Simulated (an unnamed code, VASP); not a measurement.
**One calculation of SnO2, two programs**

```
CELL_PARAMETERS angstrom
3.29157 0.00000 0.00000
-1.64579 2.85059 0.00000
0.00000 0.00000 10.59509
ATOMIC_POSITIONS crystal
Sn 0.00000 0.00000 0.50000
Sn 0.00000 0.00000 0.00000
O 0.66667 0.33333 0.40185
O 0.66667 0.33333 0.09815
O 0.33333 0.66667 0.59815
O 0.33333 0.66667 0.90185
```

Change from the starting cell: mode 1 frozen in at +0.000 Å, equal normal strain along x, y and z +0.0250.

Alike in both runs: task single point; functional PBE; dispersion D3(BJ); k mesh 12 × 12 × 4; occupations gaussian, width 0.05 eV; no spin polarisation.

```csv
,VASP,unnamed code
version,VASP 6.6.1,unnamed code
potentials or method,"VASP PAW PBE potentials, release 64 (Sn_d, O)","scalar-relativistic, plane waves, PAW"
plane-wave cutoff (eV),520,520
valence electrons in the cell,52,52
```

```tsv
	VASP	unnamed code	unnamed code less VASP
gap on the k mesh at the Fermi level (eV)	1.64	1.67	+0.023
least direct gap on the mesh (eV)	1.92	1.94	+0.016
pressure (GPa)	-8.0	-8.4	-0.44
traceless stress, the component that is largest in VASP (GPa)	3.13	3.40	+0.273
rms of the force components (eV/Å)	0.313	0.336	+0.0227
```

Atom by atom the forces differ by 0.023 eV/Å (rms over components).

Run times:

- unnamed code: 13 s of wall time on 2 threads of an Arm Neoverse N1, started by `dft run input.yaml --threads 2 --pin off --max-ram 4096MiB --backend cpu --events-out ev --progress --plain --runs-dir out`.

Each time is that of a single run on a shared host, so it is rough. A run may also have computed things that aren't shown. The unnamed code was a development build.
